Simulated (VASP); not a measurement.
# Te2Pb3Se (I4/mmm) in VASP: single point with PBE

Aim: the single point of Te2Pb3Se with PBE.

All numbers are computed with VASP 6.6.1; they aren't measurements. Logs are shortened: lines on timing, memory, paths and dates and some standing lists are left out, and cuts for length are marked.

**1. The cell of the first run**

It takes space group I4/mmm (No. 139, tetragonal). The conventional cell has a = 4.573 Å, b = 4.573 Å, c = 19.342 Å, α = 90.00°, β = 90.00°, γ = 90.00°. Within 4.3 Å of Te (site symmetry 4mm) lie 6 Pb at 3.24 to 3.32 Å. Pb (site symmetry 4mm) has 1 Se at 3.10 Å and 5 Te at 3.24 to 3.32 Å within 4.1 Å. Pb (site symmetry 4/mmm) has 4 Se at 3.23 Å and 2 Te at 3.25 Å within 4.3 Å. Se (site symmetry 4/mmm) has 6 Pb at 3.10 to 3.23 Å within 4.1 Å.

**2. Single point, PBE**

INCAR

```
SYSTEM = Te2Pb3Se
PREC = Accurate
ENCUT = 520
EDIFF = 1E-6
ISMEAR = 0
SIGMA = 0.1
LREAL = .FALSE.
LASPH = .TRUE.
NELM = 100
ALGO = Normal
ISIF = 2
LWAVE = .FALSE.
LCHARG = .FALSE.
GGA = PE
NBANDS = 39
```

KPOINTS

```
Automatic mesh
0
G
  6 6 6
  0 0 0
```

POSCAR

```
Te2Pb3Se
1.0
   -2.2867271000      2.2867271000      9.6710462000
    2.2867271000     -2.2867271000      9.6710462000
    2.2867271000      2.2867271000     -9.6710462000
Te Pb Se
2 3 1
Direct
    0.8317730000      0.8317730000      0.0000000000
    0.1682270000      0.1682270000      0.0000000000
    0.6602690000      0.6602690000      0.0000000000
    0.3397310000      0.3397310000      0.0000000000
    0.0000000000      0.0000000000      0.0000000000
    0.5000000000      0.5000000000      0.0000000000
```

Potentials or basis: VASP PAW PBE potentials, release 64 (Te, Pb_d, Se).

Command:

```bash
> cat potpaw_PBE.64/Te/POTCAR potpaw_PBE.64/Pb_d/POTCAR potpaw_PBE.64/Se/POTCAR > POTCAR
> mpirun -np 1 vasp_std > vasp.out
```

OUTCAR:

```text
SYSTEM = Te2Pb3Se
   PREC = Accurate
   ENCUT = 520
   EDIFF = 1E-6
   ISMEAR = 0
   LREAL = .FALSE.
   LASPH = .TRUE.
   NELM = 100
   ISIF = 2
   GGA = PE

 ion  position               nearest neighbor table
   1  0.832  0.832  0.000-   4 3.24   4 3.24   4 3.24   4 3.24   5 3.25   3 3.32
   2  0.168  0.168  0.000-   3 3.24   3 3.24   3 3.24   3 3.24   5 3.25   4 3.32
   3  0.660  0.660  0.000-   6 3.10   2 3.24   2 3.24   2 3.24   2 3.24   1 3.32
   4  0.340  0.340  0.000-   6 3.10   1 3.24   1 3.24   1 3.24   1 3.24   2 3.32
   5  0.000  0.000  0.000-   6 3.23   6 3.23   6 3.23   6 3.23   2 3.25   1 3.25
   6  0.500  0.500  0.000-   3 3.10   4 3.10   5 3.23   5 3.23   5 3.23   5 3.23

  LATTYP: Found a body centered tetragonal cell.
 ALAT       =     4.5734542000
 C/A-ratio  =     4.2292087237

  Lattice vectors:

 A1 = (  -2.2867271000,   2.2867271000,   9.6710462000)
 A2 = (   2.2867271000,  -2.2867271000,   9.6710462000)
 A3 = (   2.2867271000,   2.2867271000,  -9.6710462000)

Analysis of symmetry for initial positions (statically):
=====================================================================
 Subroutine PRICEL returns:
 Original cell was already a primitive cell.

 Routine SETGRP: Setting up the symmetry group for a
 body centered tetragonal supercell.

 Subroutine GETGRP returns: Found 16 space group operations
 (whereof 16 operations were pure point group operations)
 out of a pool of 16 trial point group operations.

The static configuration has the point symmetry D_4h.

Analysis of symmetry for dynamics (positions and initial velocities):
=====================================================================
 Subroutine PRICEL returns:
 Original cell was already a primitive cell.

 Routine SETGRP: Setting up the symmetry group for a
 body centered tetragonal supercell.

 Subroutine GETGRP returns: Found 16 space group operations
 (whereof 16 operations were pure point group operations)
 out of a pool of 16 trial point group operations.

The dynamic configuration has the point symmetry D_4h.

 Subroutine INISYM returns: Found 16 space group operations
 (whereof 16 operations are pure point group operations),
 and found     1 'primitive' translations

----------------------------------------------------------------------------------------

                                     Primitive cell

  volume of cell :     202.2843

  direct lattice vectors                    reciprocal lattice vectors
    -2.286727100  2.286727100  9.671046200     0.000000000  0.218653113  0.051700715
[... 94 lines left out ...]
   EDIFF  = 0.1E-05   stopping-criterion for ELM
   LREAL  =      F    real-space projection
   EDIFFG = 0.1E-04   stopping-criterion for IOM
   NSW    =      0    number of steps for IOM
   IBRION =     -1    ionic relax: 0-MD 1-quasi-New 2-CG
   NFREE  =      0    steps in history (QN), initial steepest desc. (CG)
   ISIF   =      2    stress and relaxation
   ISYM   =      2    0-nonsym 1-usesym 2-fastsym
   POTIM  = 0.5000    time-step for ionic-motion
   TEBEG  =    0.0;   TEEND  =   0.0 temperature during run
   PSTRESS=    0.0 pullay stress
   NELECT =      60.0000    total number of electrons
   NUPDOWN=      -1.0000    fix difference up-down
   EMIN   =  10.00;   EMAX   =-10.00  energy-range for DOS
   EFERMI =   0.00;   METHOD = LEGACY
   ISMEAR =     0;   SIGMA  =   0.10  broadening in eV -4-tet -1-fermi 0-gaus
   EFERMI_NEDOS =   21; number of points for ismear=-14 and -15
   IALGO  =     38    algorithm
   IMIX   =      4    mixing-type and parameters
     AMIX     =   0.40;   BMIX     =  1.00
     AMIX_MAG =   1.60;   BMIX_MAG =  1.00
  volume/ion in A,a.u.               =      33.71       227.51
  Fermi-wavevector in a.u.,A,eV,Ry     =   1.091787  2.063178 16.218126  1.191999
  Thomas-Fermi vector in A             =   2.228039
   LORBIT       =      0    0 simple, 1 ext, 2 COOP (PROOUT), +10 PAW based schemes
   GGA     = PE    functional components
   LHFCALC =     F    Hartree Fock is set to
   AEXX    =    0.0000 exact exchange contribution
   IVDW    =     0    specifies the selected vdW correction
   LEPSILON=     F    determine dielectric tensor
   LRPA    =     F    only Hartree local field effects (RPA)
 non-spin polarized calculation
 Gauss-broadening in eV      SIGMA  =   0.10
  energy-cutoff  :      520.00
  volume of cell :      202.28
 maximum number of plane-waves:      5482
 NGX is ok and might be reduce to    80

 number of electron      60.0000002 magnetization

 Free energy of the ion-electron system (eV)
  ---------------------------------------------------
  ext. energy  EPLUGINS =         0.00000000
  ---------------------------------------------------
  free energy    TOTEN  =       -23.13102568 eV

  energy without entropy =      -23.13102366  energy(sigma->0) =      -23.13102467

 E-fermi :   5.1341     XC(G=0):  -9.1400

 val. band max:        4.8705483344   @ k =   0.5000   0.0000  -0.0000
 cond. band min:       5.3975462378   @ k =   0.5000   0.0000  -0.0000
 fundamental gap:      0.5269979034
 Fermi energy:         5.1340509444

 k-point     1 :       0.0000    0.0000    0.0000
  band No.  band energies     occupation
      1     -12.0140      2.00000
      2     -12.0130      2.00000
      3     -11.9943      2.00000
      4     -11.9815      2.00000
      5     -11.9815      2.00000
      6     -11.8341      2.00000
[... 997 lines left out ...]
     38       9.1745      0.00000
     39       9.6114      0.00000

 [... further k-points ...]
[... 5 lines left out ...]
  --------------------------------------------------------------------------------------
  -------------------------------------------------------------------------------------
  Total       -0.0810391     -0.0810391     -0.0397235      0.0000000     -0.0000000      0.0000000
  in kB       -0.6418642     -0.6418642     -0.3146270      0.0000000     -0.0000000      0.0000000
  external PRESSURE =      -0.5327851 kB  Pullay stress =       0.0000000 kB

 VOLUME and BASIS-vectors are now :
 -----------------------------------------------------------------------------
  energy-cutoff  :      520.00
  volume of cell :      202.28
      direct lattice vectors                 reciprocal lattice vectors
    -2.286727100  2.286727100  9.671046200     0.000000000  0.218653113  0.051700715
     2.286727100 -2.286727100  9.671046200     0.218653113  0.000000000  0.051700715
     2.286727100  2.286727100 -9.671046200     0.218653113  0.218653113  0.000000000

 POSITION                                       TOTAL-FORCE (eV/Angst)
 -----------------------------------------------------------------------------------
      0.00000      0.00000     16.08823         0.000000      0.000000      0.010868
      0.00000      0.00000      3.25386        -0.000000     -0.000000     -0.010868
      0.00000      0.00000     12.77098         0.000000      0.000000     -0.004413
      0.00000      0.00000      6.57111         0.000000      0.000000      0.004413
      0.00000      0.00000      0.00000         0.000000      0.000000      0.000000
      0.00000      0.00000      9.67105         0.000000      0.000000     -0.000000
 -----------------------------------------------------------------------------------
    total drift:                               -0.000000      0.000000      0.000000

  FREE ENERGIE OF THE ION-ELECTRON SYSTEM (eV)
  ---------------------------------------------------
  free  energy   TOTEN  =       -23.1310256803 eV

  energy  without entropy=      -23.1310236627  energy(sigma->0) =      -23.13102467
```

OSZICAR:

```text
N       E                     dE             d eps       ncg     rms          rms(c)
DAV:   1     0.624414282605E+03    0.62441E+03   -0.26392E+04  2340   0.152E+03
DAV:   2     0.482629577520E+02   -0.57615E+03   -0.55944E+03  2403   0.414E+02
DAV:   3    -0.201067733012E+02   -0.68370E+02   -0.65803E+02  3009   0.165E+02
DAV:   4    -0.235976292009E+02   -0.34909E+01   -0.34756E+01  2781   0.400E+01
DAV:   5    -0.237679406010E+02   -0.17031E+00   -0.17029E+00  3057   0.876E+00    0.530E+00
DAV:   6    -0.231249413865E+02    0.64300E+00   -0.10805E+00  3416   0.629E+00    0.327E+00
DAV:   7    -0.231268371973E+02   -0.18958E-02   -0.44808E-01  2658   0.278E+00    0.144E+00
DAV:   8    -0.231313886448E+02   -0.45514E-02   -0.48934E-02  2898   0.167E+00    0.329E-01
DAV:   9    -0.231306694298E+02    0.71922E-03   -0.81130E-03  2821   0.537E-01    0.201E-01
DAV:  10    -0.231309325550E+02   -0.26313E-03   -0.12177E-03  2846   0.150E-01    0.961E-02
DAV:  11    -0.231310316179E+02   -0.99063E-04   -0.19894E-04  2840   0.652E-02    0.380E-02
DAV:  12    -0.231310238203E+02    0.77976E-05   -0.46556E-05  3011   0.372E-02    0.184E-02
DAV:  13    -0.231310247193E+02   -0.89901E-06   -0.26497E-05  2770   0.309E-02    0.795E-03
DAV:  14    -0.231310256803E+02   -0.96101E-06   -0.38927E-06  2502   0.895E-03
   1 F= -.23131026E+02 E0= -.23131025E+02  d E =-.201753E-05
```

It took 15 min on 1 thread of Intel Xeon Platinum 8488C (Sapphire Rapids), shared host; peak memory 1 GiB.

Results:

```yaml
Free_energy: -23.1310 eV
Pressure: -0.1 GPa
Largest_force: 0.011 eV/Å
Band_gap_on_the_k_mesh: 0.53 eV
```

Forces on the atoms (eV/Å):
```
Te   0.000  0.000  0.011
Te   0.000  0.000 -0.011
Pb   0.000  0.000 -0.004
Pb   0.000  0.000  0.004
Pb   0.000  0.000  0.000
Se   0.000  0.000  0.000
```

Caveat: spin-orbit coupling is left out, which moves the levels of the heavy elements.
